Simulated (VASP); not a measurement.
Wanted: the native input for a VASP 6.6.1 run.

| Property | Result |
| --- | --- |
| Task | single point |
| Functional | PBE |
| Potentials or basis | VASP PAW PBE potentials, release 64 (Zn, S) |
| Cutoff | 500 eV |
| k mesh | 10 × 10 × 10 |
| Occupations | gaussian, width 0.02 eV |
| Spin | no spin polarisation |
| Dipole correction | no |
| Further INCAR settings | ALGO = Normal; EDIFF = 1e-06; NBANDS = 16 |

The structure of ZnS lies in POSCAR:

```
ZnS
1.0
    0.0000000000      2.6940986303      2.6940986303
    2.6940986303      0.0000000000      2.6940986303
    2.6940986303      2.6940986303      0.0000000000
Zn S
1 1
Direct
    0.2500000000      0.2500000000      0.2500000000
    0.0000000000      0.0000000000      0.0000000000
```

These files were run (other wordings do the same):

INCAR

```
  PREC = Accurate
  ENCUT = 500
  EDIFF = 1E-6
  ISMEAR = 0
  SIGMA = 0.02
  LREAL = F
  LASPH = T
  NELM = 120
  ALGO = Normal
  ISIF = 2
  LWAVE = F
  LCHARG = F
  GGA = PE
  NBANDS = 16
  GGA_COMPAT = F
```

KPOINTS

```
regular mesh
0
Gamma
  10 10 10
```

Potentials or basis: VASP PAW PBE potentials, release 64 (Zn, S).

Command:

```console
$ cat potpaw_PBE.64/Zn/POTCAR potpaw_PBE.64/S/POTCAR > POTCAR
$ mpirun -np 1 vasp_std > vasp.out
```

Results of the run:

```yaml
Pressure: 2.4 GPa
Band_gap_on_the_k_mesh: 2.15 eV
```

Run time: 22 s on 1 thread of Intel Xeon 8481C, with other jobs on the host, peak memory 0.16 GiB.
